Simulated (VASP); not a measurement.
A run of VASP 6.6.1 is set up as follows.

Contents of INCAR:

```
PREC = Accurate
ENCUT = 520
EDIFF = 1E-6
ISMEAR = 0
SIGMA = 0.1
LREAL = F
LASPH = T
NELM = 150
ALGO = Fast
ISIF = 2
LWAVE = F
LCHARG = F
ISPIN = 2
MAGMOM = 0 0 0 1 1
LORBIT = 11
LMAXMIX = 4
GGA = PE
NBANDS = 36
```

KPOINTS

```
Automatic mesh
0
Gamma
  4 4 4
```

Contents of POSCAR:

```
K2BRu2
1.0
    4.0851977713      0.0000000000      0.0000000000
    0.0000000000      4.0851977713      0.0000000000
    0.0000000000      0.0000000000      6.0699541739
K B Ru
2 1 2
Direct
    0.5000000000      0.0000000000      0.0608889248
    0.0000000000      0.5000000000      0.0608889248
    0.0000000000      0.0000000000      0.6437173331
    0.5000000000      0.0000000000      0.5596255637
    0.0000000000      0.5000000000      0.5596255637
```

Potentials or basis: VASP PAW PBE potentials, release 64 (K_sv, B, Ru_pv).

Command:

```console
$ cat potpaw_PBE.64/K_sv/POTCAR potpaw_PBE.64/B/POTCAR potpaw_PBE.64/Ru_pv/POTCAR > POTCAR
$ mpirun -np 1 vasp_std > vasp.out
```

Problem. Predict the largest force.

Solution. 0.031 eV/Å.

Problem. What does it give for the pressure?

Solution. 0.7 GPa.

Problem. Predict the net moment.

Solution. 1.76 μB per cell.

Problem. What does it give for the site moments?

Solution. K -0.01; B -0.03; Ru +0.88 μB.

Stress tensor (GPa, compression positive):
```
 1.19  0.00  0.00
 0.00  1.19  0.00
 0.00  0.00 -0.13
```

Caveat: the k points lie up to 0.38 Å⁻¹ apart.

Run time: the PBE single point behind this (5 atoms in its input) needed 2 min of wall time on one MPI rank of AMD EPYC 7R13 (Zen 3). The host was shared with other jobs.
